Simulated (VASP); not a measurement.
# TaN (P-6m2) in VASP: notebook

TaN is run at these levels: PBE; tasks: vibrations by perturbation theory, elastic constants.

Program: VASP 6.6.1. These are calculated values, not measurements. Logs are shortened: lines on timing, memory, paths and dates and some standing lists are left out, and cuts for length are marked.

### 1 The cell of the first run

It takes space group P-6m2 (No. 187, hexagonal). The conventional cell has a = 2.872 Å, b = 2.872 Å, c = 2.834 Å, α = 90.00°, β = 90.00°, γ = 120.00°. Within 2.9 Å of Ta (site symmetry -6m2) lie 6 N at 2.18 Å and 8 Ta at 2.83 to 2.87 Å. Within 2.9 Å of N (site symmetry -6m2) lie 6 Ta at 2.18 Å and 8 N at 2.83 to 2.87 Å.

### 2 Vibrations by perturbation theory, PBE

The input, INCAR:

```
ALGO = Normal
EDIFF = 1E-8
ENCUT = 600
GGA = PE
GGA_COMPAT = False
IBRION = 8
ISIF = 2
ISMEAR = -1
LASPH = True
LCHARG = False
LREAL = False
LWAVE = False
NBANDS = 15
NELM = 120
NSW = 1
PREC = Accurate
SIGMA = 0.15
```

The input, KPOINTS:

```
k-points
0
Gamma
  18 18 14
```

The input, POSCAR:

```
TaN
1.0
    2.8724500424      0.0000000000      0.0000000000
   -1.4362250212      2.4876147078      0.0000000000
    0.0000000000      0.0000000000      2.8338515795
Ta N
1 1
Direct
    0.3333333333      0.6666666667      0.5000000000
    0.0000000000      0.0000000000      0.0000000000
```

Potentials or basis: VASP PAW PBE potentials, release 64 (Ta_pv, N).

Launch:

```bash
> cat potpaw_PBE.64/Ta_pv/POTCAR potpaw_PBE.64/N/POTCAR > POTCAR
> mpirun -np 1 vasp_std > vasp.out
```

OUTCAR:

```text
EDIFF = 1E-8
   ENCUT = 600
   GGA = PE
   IBRION = 8
   ISIF = 2
   ISMEAR = -1
   LASPH = True
   LREAL = False
   NELM = 120
   NSW = 1
   PREC = Accurate

 ion  position               nearest neighbor table
   1  0.333  0.667  0.500-   2 2.18   2 2.18   2 2.18   2 2.18   2 2.18   2 2.18
   2  0.000  0.000  0.000-   1 2.18   1 2.18   1 2.18   1 2.18   1 2.18   1 2.18

  LATTYP: Found a hexagonal cell.
 ALAT       =     2.8724500424
 C/A-ratio  =     0.9865625294

  Lattice vectors:

 A1 = (   2.8724500424,   0.0000000000,   0.0000000000)
 A2 = (  -1.4362250212,   2.4876147078,   0.0000000000)
 A3 = (   0.0000000000,   0.0000000000,   2.8338515795)

Analysis of symmetry for initial positions (statically):
=====================================================================
 Subroutine PRICEL returns:
 Original cell was already a primitive cell.

 Routine SETGRP: Setting up the symmetry group for a
 hexagonal supercell.

 Subroutine GETGRP returns: Found 12 space group operations
 (whereof 12 operations were pure point group operations)
 out of a pool of 24 trial point group operations.

The static configuration has the point symmetry D_3h.

Analysis of symmetry for dynamics (positions and initial velocities):
=====================================================================
 Subroutine PRICEL returns:
 Original cell was already a primitive cell.

 Routine SETGRP: Setting up the symmetry group for a
 hexagonal supercell.

 Subroutine GETGRP returns: Found 12 space group operations
 (whereof 12 operations were pure point group operations)
 out of a pool of 24 trial point group operations.

The dynamic configuration has the point symmetry D_3h.

 Subroutine INISYM returns: Found 12 space group operations
 (whereof 12 operations are pure point group operations),
 and found     1 'primitive' translations

----------------------------------------------------------------------------------------

[... 592 lines left out ...]

 VOLUME and BASIS-vectors are now :
 -----------------------------------------------------------------------------
  energy-cutoff  :      600.00
  volume of cell :       20.25
      direct lattice vectors                 reciprocal lattice vectors
     2.872450042  0.000000000  0.000000000     0.348134862  0.200995756  0.000000000
    -1.436225021  2.487614708  0.000000000     0.000000000  0.401991513  0.000000000
     0.000000000  0.000000000  2.833851580     0.000000000  0.000000000  0.352876632

 POSITION                                       TOTAL-FORCE (eV/Angst)
 -----------------------------------------------------------------------------------
     -0.00000      1.65841      1.41693        -0.000000      0.000000      0.000000
      0.00000      0.00000      0.00000         0.000000      0.000000      0.000000
 -----------------------------------------------------------------------------------
    total drift:                                0.000000     -0.000000     -0.000000

  FREE ENERGIE OF THE ION-ELECTRON SYSTEM (eV)
  ---------------------------------------------------
  free  energy   TOTEN  =       -22.3024141258 eV

  energy  without entropy=      -22.2931900477  energy(sigma->0) =      -22.29780209

[... ionic steps 2 to 3 ...]

--------------------------------------- Ionic step        4  -------------------------------------------

------------------------ aborting loop because EDIFF is reached ----------------------------------------
[... 11 lines left out ...]
[... ionic steps 8 to 8 ...]

--------------------------------------- Ionic step        9  -------------------------------------------

 Free energy of the ion-electron system (eV)
  ---------------------------------------------------
  ---------------------------------------------------
  free energy    TOTEN  =        -0.23647484 eV

  energy without entropy =       -0.23647484

------------------------ aborting loop because EDIFF is reached ----------------------------------------

 INTERNAL STRAIN TENSOR  FOR ION    2  DIRECTION 3   (eV/Angst):
 -----------------------------------------------------------------------------
     0.00321  0.00000  0.00000
     0.00000  0.00321 -0.00000
     0.00000 -0.00000  0.00848

 INTERNAL STRAIN TENSOR FOR ION    2 for displacements in x,y,z  (eV/Angst):
          X           Y           Z          XY          YZ          ZX
  --------------------------------------------------------------------------------
  x     0.00000     0.00000     0.00000    -4.68321     0.00000     0.00000
  y    -4.68321     4.68321     0.00000     0.00000     0.00000     0.00000
  z     0.00000     0.00000     0.00000     0.00000     0.00000     0.00000

 SECOND DERIVATIVES (NOT SYMMETRIZED)
 ------------------------------------
               1X          1Y          1Z          2X          2Y          2Z
  1X   -16.092445   -0.000000    0.000000   16.092445    0.000000    0.000000
  1Y     0.000000  -16.092445    0.000000    0.000000   16.092445    0.000000
  1Z     0.000000    0.000000  -18.742837    0.000000    0.000000   18.742837
  2X    16.089079    0.000000    0.000000  -16.089079    0.000000    0.000000
  2Y     0.000000   16.089079    0.000000    0.000000  -16.089079    0.000000
  2Z    -0.000000   -0.000000   18.748585    0.000000    0.000000  -18.748585

 Eigenvectors and eigenvalues of the dynamical matrix
 ----------------------------------------------------

   1 f  =   18.777349 THz   117.981562 2PiTHz  626.344938 cm-1    77.656840 meV
             X         Y         Z           dx          dy          dz
     -0.000000  1.658410  1.416926     0.000000    0.000000   -0.267952
      0.000000  0.000000  0.000000    -0.000000    0.000000    0.963432
[... 21 lines left out ...]
   6 f/i=    0.000743 THz     0.004669 2PiTHz    0.024787 cm-1     0.003073 meV
             X         Y         Z           dx          dy          dz
     -0.000000  1.658410  1.416926    -0.000000   -0.000000    0.963432
      0.000000  0.000000  0.000000     0.000000    0.000000    0.267952

--------------------------------------------------------------------------------------------------------

 ELASTIC MODULI CONTR FROM IONIC RELAXATION (kBar)
 Direction    XX          YY          ZZ          XY          YZ          ZX
 --------------------------------------------------------------------------------
 XX         -81.9364     81.9364      0.0000      0.0000      0.0000      0.0000
 YY          81.9364    -81.9364      0.0000     -0.0000      0.0000      0.0000
 ZZ           0.0000      0.0000      0.0000      0.0000      0.0000      0.0000
 XY           0.0000     -0.0000      0.0000    -81.9364      0.0000      0.0000
 YZ           0.0000      0.0000      0.0000      0.0000      0.0000      0.0000
 ZX           0.0000      0.0000      0.0000      0.0000      0.0000      0.0000
 --------------------------------------------------------------------------------
```

OSZICAR:

```text
N       E                     dE             d eps       ncg     rms          rms(c)
DAV:   1     0.992665749034E+02    0.99267E+02   -0.96498E+03  8880   0.127E+03
DAV:   2    -0.216701836212E+02   -0.12094E+03   -0.11357E+03 10644   0.336E+02
DAV:   3    -0.247796764526E+02   -0.31095E+01   -0.30925E+01 10434   0.509E+01
[... 82 lines left out ...]
RMM:   9    -0.236475019206E+00   -0.33361E-06   -0.57158E-09 25273   0.201E-04    0.169E-05
RMM:  10    -0.236474776483E+00    0.24272E-06   -0.53531E-09 26563   0.604E-05    0.546E-06
RMM:  11    -0.236474821524E+00   -0.45041E-07   -0.75993E-09 25603   0.228E-05    0.121E-06
RMM:  12    -0.236474841982E+00   -0.20459E-07   -0.68797E-09 24371   0.118E-05    0.409E-07
RMM:  13    -0.236474841027E+00    0.95572E-09   -0.80657E-09 13918   0.859E-06    0.886E-08
 Linear response finished
```

stdout:

```text
POSCAR found type information on POSCAR TaN
 POSCAR found :  2 types and       2 ions
 scaLAPACK will be used
 LDA part: xc-table for (Slater+PW92), standard interpolation
 POSCAR, INCAR and KPOINTS ok, starting setup
 FFT: planning ... GRIDC
 FFT: planning ... GRID_SOFT
 FFT: planning ... GRID
 WAVECAR not read
 entering main loop
 Linear response reoptimize wavefunctions to high precision
 Linear response DOF=           4
 Linear response progress:
 first order change of Fermi-energy  -0.29715E-04
 force on displaced ion       1 direction 1 : -16.092   0.000   0.000
 Linear response progress:
 first order change of Fermi-energy  -0.12080E-02
 force on displaced ion       1 direction 3 :  -0.000   0.000 -18.743
 Linear response progress:
 first order change of Fermi-energy   0.15850E-04
 force on displaced ion       2 direction 1 : -16.089   0.001   0.000
 Linear response progress:
 first order change of Fermi-energy  -0.12571E-04
 force on displaced ion       2 direction 3 :   0.000  -0.000 -18.749
 Linear response finished
```

Wall time 27 min (1 thread of Intel Xeon 8259CL, shared host); peak memory 1 GiB.

Results:

```
Highest phonon frequency at Γ : 626 cm⁻¹
```

Phonon frequencies in cm⁻¹ (negative: imaginary):
| q point | frequencies |
| --- | --- |
| (0.000, 0.000, 0.000) | 0 0 0 580 580 626 |

Caveat: the cell stands under pressure or tension, which shifts response properties; spin-orbit coupling is left out, which moves the levels of the heavy elements.

### 3 Elastic constants, PBE

This run uses another cell than the first one, of 10.68 Å³/atom.

The input, INCAR:

```
SYSTEM = TaN
PREC = Accurate
ENCUT = 600
EDIFF = 1E-8
ISMEAR = -1
SIGMA = 0.15
LREAL = .FALSE.
LASPH = .TRUE.
NELM = 120
ALGO = Normal
ISIF = 3
LWAVE = .FALSE.
LCHARG = .FALSE.
GGA = PE
IBRION = 6
NFREE = 2
POTIM = 0.015
NSW = 1
GGA_COMPAT = .FALSE.
```

The input, KPOINTS:

```
regular mesh
0
G
  18 18 14
  0 0 0
```

The input, POSCAR:

```
TaN
1.0
    2.9269376921      0.0000000000      0.0000000000
   -1.4634688461      2.5348023967      0.0000000000
    0.0000000000      0.0000000000      2.8781808927
Ta N
1 1
Direct
    0.3333333333      0.6666666667      0.5000000000
    0.0000000000      0.0000000000      0.0000000000
```

Potentials or basis: VASP PAW PBE potentials, release 64 (Ta_pv, N).

Launch:

```bash
> cat potpaw_PBE.64/Ta_pv/POTCAR potpaw_PBE.64/N/POTCAR > POTCAR
> mpirun -np 1 vasp_std > vasp.out
```

OUTCAR:

```text
SYSTEM = TaN
   PREC = Accurate
   ENCUT = 600
   EDIFF = 1E-8
   ISMEAR = -1
   LREAL = .FALSE.
   LASPH = .TRUE.
   NELM = 120
   ISIF = 3
   GGA = PE
   IBRION = 6
   NFREE = 2
   POTIM = 0.015
   NSW = 1

 ion  position               nearest neighbor table
   1  0.333  0.667  0.500-   2 2.22   2 2.22   2 2.22   2 2.22   2 2.22   2 2.22
   2  0.000  0.000  0.000-   1 2.22   1 2.22   1 2.22   1 2.22   1 2.22   1 2.22

  LATTYP: Found a hexagonal cell.
 ALAT       =     2.9269376921
 C/A-ratio  =     0.9833420440

  Lattice vectors:

 A1 = (   2.9269376921,   0.0000000000,   0.0000000000)
 A2 = (  -1.4634688461,   2.5348023967,   0.0000000000)
 A3 = (   0.0000000000,   0.0000000000,   2.8781808927)

Analysis of symmetry for initial positions (statically):
=====================================================================
 Subroutine PRICEL returns:
 Original cell was already a primitive cell.

 Routine SETGRP: Setting up the symmetry group for a
 hexagonal supercell.

 Subroutine GETGRP returns: Found 12 space group operations
 (whereof 12 operations were pure point group operations)
 out of a pool of 24 trial point group operations.

The static configuration has the point symmetry D_3h.

[... 728 lines left out ...]
  Total        1.1504169      1.1504169      1.1761291     -0.0000000      0.0000000     -0.0000000
  in kB       86.3157720     86.3157720     88.2449590     -0.0000000      0.0000000     -0.0000000
  external PRESSURE =      86.9588343 kB  Pullay stress =       0.0000000 kB
[... 17 lines left out ...]
  FREE ENERGIE OF THE ION-ELECTRON SYSTEM (eV)
  ---------------------------------------------------
  free  energy   TOTEN  =       -22.4352836899 eV

  energy  without entropy=      -22.4260710753  energy(sigma->0) =      -22.43067738

 INTERNAL STRAIN TENSORS FROM STRAINED CELLS
 ============================================

 INTERNAL STRAIN TENSOR FOR ION    1 for displacements in x,y,z  (eV/Angst):
          X           Y           Z          XY          YZ          ZX
  --------------------------------------------------------------------------------
  x    -0.00000     0.00000    -0.00000     2.45575     0.00000    -0.00000
  y     2.46390    -2.47648     0.00000    -0.00005    -0.00004     0.00003
  z     0.00000     0.00000     0.00000     0.00000    -0.00097     0.00000

 INTERNAL STRAIN TENSORS FROM DISPLACED ATOMS
 ============================================

 INTERNAL STRAIN TENSOR FOR ION    1 for displacements in x,y,z  (eV/Angst):
          X           Y           Z          XY          YZ          ZX
  --------------------------------------------------------------------------------
  x    -0.00000     0.00000     0.00000     2.45347     0.00000     0.00000
  y     2.45347    -2.45347     0.00000     0.00000     0.00000     0.00000
  z     0.00000     0.00000     0.00000     0.00000     0.00000    -0.00000

 INTERNAL STRAIN TENSOR FOR ION    2 for displacements in x,y,z  (eV/Angst):
          X           Y           Z          XY          YZ          ZX
  --------------------------------------------------------------------------------
  x     0.00000    -0.00000    -0.00000    -2.45039     0.00000     0.00000
  y    -2.45039     2.45039     0.00000    -0.00000     0.00000     0.00000
  z     0.00000     0.00000     0.00000     0.00000     0.00000     0.00000

 Eigenvectors and eigenvalues of the dynamical matrix
 ----------------------------------------------------

   1 f  =   16.789644 THz   105.492447 2PiTHz  560.042252 cm-1    69.436358 meV
             X         Y         Z           dx          dy          dz
     -0.000000  1.689868  1.439090     0.000000    0.000000   -0.268016
      0.000000  0.000000  0.000000     0.000000    0.000000    0.963414
[... 21 lines left out ...]
   6 f/i=    0.000446 THz     0.002805 2PiTHz    0.014890 cm-1     0.001846 meV
             X         Y         Z           dx          dy          dz
     -0.000000  1.689868  1.439090    -0.000000   -0.000000   -0.963414
      0.000000  0.000000  0.000000    -0.000000   -0.000000   -0.268016

--------------------------------------------------------------------------------------------------------

 ELASTIC MODULI CONTR FROM IONIC RELAXATION (kBar)
 Direction    XX          YY          ZZ          XY          YZ          ZX
 --------------------------------------------------------------------------------
 XX         -33.2836     33.2836      0.0000      0.0000      0.0000     -0.0000
 YY          33.2836    -33.2836      0.0000      0.0000      0.0000      0.0000
 ZZ           0.0000      0.0000     -0.0000     -0.0000      0.0000      0.0000
 XY           0.0000      0.0000     -0.0000    -33.2836      0.0000      0.0000
 YZ           0.0000      0.0000      0.0000      0.0000      0.0000      0.0000
 ZX          -0.0000      0.0000      0.0000      0.0000      0.0000     -0.0000
 --------------------------------------------------------------------------------

 TOTAL ELASTIC MODULI (kBar)
 Direction    XX          YY          ZZ          XY          YZ          ZX
 --------------------------------------------------------------------------------
 XX        6808.5741   2174.8935   1638.2179     -0.0000      0.0000      0.0000
 YY        2174.8935   6808.5741   1638.2179     -0.0000     -0.0000     -0.0000
 ZZ        1638.2179   1638.2179   8555.2428     -0.0000      0.0000      0.0000
 XY          -0.0000     -0.0000     -0.0000   2316.8403      0.0000      0.0000
 YZ           0.0000      0.0000      0.0000      0.0000   2535.3605     -0.0000
 ZX           0.0000     -0.0000      0.0000      0.0000     -0.0000   2535.3593
 --------------------------------------------------------------------------------
```

OSZICAR:

```text
N       E                     dE             d eps       ncg     rms          rms(c)
DAV:   1     0.971532416347E+02    0.97153E+02   -0.10135E+04  7104   0.158E+03
DAV:   2    -0.208760719116E+02   -0.11803E+03   -0.11178E+03  8084   0.368E+02
DAV:   3    -0.249171476111E+02   -0.40411E+01   -0.39732E+01  8876   0.642E+01
DAV:   4    -0.249663498697E+02   -0.49202E-01   -0.49098E-01  7876   0.679E+00
[... 251 lines left out ...]
DAV:   4    -0.224352853936E+02   -0.93276E-05   -0.21227E-04 12880   0.130E-01    0.229E-02
DAV:   5    -0.224352841119E+02    0.12817E-05   -0.40366E-06 12832   0.252E-02    0.128E-02
DAV:   6    -0.224352837032E+02    0.40871E-06   -0.13731E-06 12348   0.146E-02    0.185E-03
DAV:   7    -0.224352836978E+02    0.53894E-08   -0.25731E-07 13008   0.519E-03    0.761E-04
DAV:   8    -0.224352836899E+02    0.78981E-08   -0.18956E-08 10344   0.148E-03
  21 F= -.22435284E+02 E0= -.22430677E+02  d E =-.921261E-02
```

Run time: 58 min. Hardware: 1 thread of Intel Xeon 8259CL, shared host; peak memory 0.87 GiB.

Results:

```
Voigt bulk modulus            : 376 GPa
Highest phonon frequency at Γ : 560 cm⁻¹
```

Phonon frequencies in cm⁻¹ (negative: imaginary):
```tsv
q point	frequencies
(0.000, 0.000, 0.000)	0 0 0 533 533 560
```

Elastic tensor in Voigt notation (GPa, in the Cartesian axes of the cell as first typed):
```
690 226 172   0   0   0
226 690 172   0   0   0
172 172 864   0   0   0
  0   0   0 254   0   0
  0   0   0   0 254   0
  0   0   0   0   0 232
```

Clamped-ion elastic tensor (GPa):
```
693 223 172   0   0   0
223 693 172   0   0   0
172 172 864   0   0   0
  0   0   0 254   0   0
  0   0   0   0 254   0
  0   0   0   0   0 235
```

Pressure term: the cell is under a pressure of 8.6 GPa, the mean of the first three numbers on the first "in kB" line of OUTCAR. That line isn't among those quoted here. With IBRION = 6, VASP's tables follow a convention in which the nine constants of the upper-left block (C11, C12, …, C33) lack the cell's pressure, while stability, moduli and sound speeds follow from the slopes of stress against strain, which include it. So 8.6 GPa was added to those nine, and the others, such as C44, are unchanged. That makes C11 690 GPa in place of 681, and the Voigt bulk modulus 376 GPa in place of 368. The table in the OUTCAR excerpt is as VASP printed it.

Caveat: the cell is under stress, which shifts elastic constants; spin-orbit coupling is left out, which moves the levels of the heavy elements.

(Continued in part 2 of 2.)
